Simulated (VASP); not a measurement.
Input of a VASP 6.6.1 run:

File INCAR:

```
SYSTEM = VBrO
ALGO = Normal
EDIFF = 1E-6
ENCUT = 520
GGA = PS
ISIF = 2
ISMEAR = 0
ISPIN = 2
LASPH = .TRUE.
LCHARG = .FALSE.
LDAU = .TRUE.
LDAUJ = 0.5 0 0
LDAUL = 2 -1 -1
LDAUPRINT = 1
LDAUTYPE = 1
LDAUU = 4 0 0
LMAXMIX = 4
LORBIT = 11
LREAL = .FALSE.
LWAVE = .FALSE.
MAGMOM = 1.65 -1.65 -0.01 0.01 -0.01 0.01
NBANDS = 39
NELM = 150
PREC = Accurate
SIGMA = 0.05
```

Contents of KPOINTS:

```
k-points
0
G
  6 5 3
  0 0 0
```

POSCAR

```
VBrO
1.0
    3.3800001300      0.0000000000      0.0000000000
    0.0000000000      3.7750001500      0.0000000000
    0.0000000000      0.0000000000      8.4250003300
V Br O
2 2 2
Direct
    0.5000000000      0.5000000000      0.1040000000
    0.0000000000      0.0000000000      0.8960000000
    0.0000000000      0.5000000000      0.3280000000
    0.5000000000      0.0000000000      0.6720000000
    0.0000000000      0.5000000000      0.9630000000
    0.5000000000      0.0000000000      0.0370000000
```

Potentials or basis: VASP PAW PBE potentials, release 64 (V_sv, Br, O).

Command:

```console
$ cat potpaw_PBE.64/V_sv/POTCAR potpaw_PBE.64/Br/POTCAR potpaw_PBE.64/O/POTCAR > POTCAR
$ mpirun -np 1 vasp_std > vasp.out
```

Problem. Predict the pressure.

Solution. 3.5 GPa.

Problem. Predict the largest force.

Solution. 0.633 eV/Å.

Stress tensor (GPa, compression positive):
```
4.09 0.00 0.00
0.00 4.53 0.00
0.00 0.00 1.98
```

Caveat: the cell stands under pressure; the PAW data sets were made with another functional, which shifts forces and pressure a little; this functional lacks dispersion, which binds layers or chains, so the pressure and a relaxed spacing across them are unreliable. The state reached can hang on the start; a lower one may exist.

Run time: the PBEsol+U single point behind this (6 atoms in its input) needed 2.2 min of wall time on one MPI rank of Intel Xeon 8481C. The host was shared with other jobs, which can slow a run.
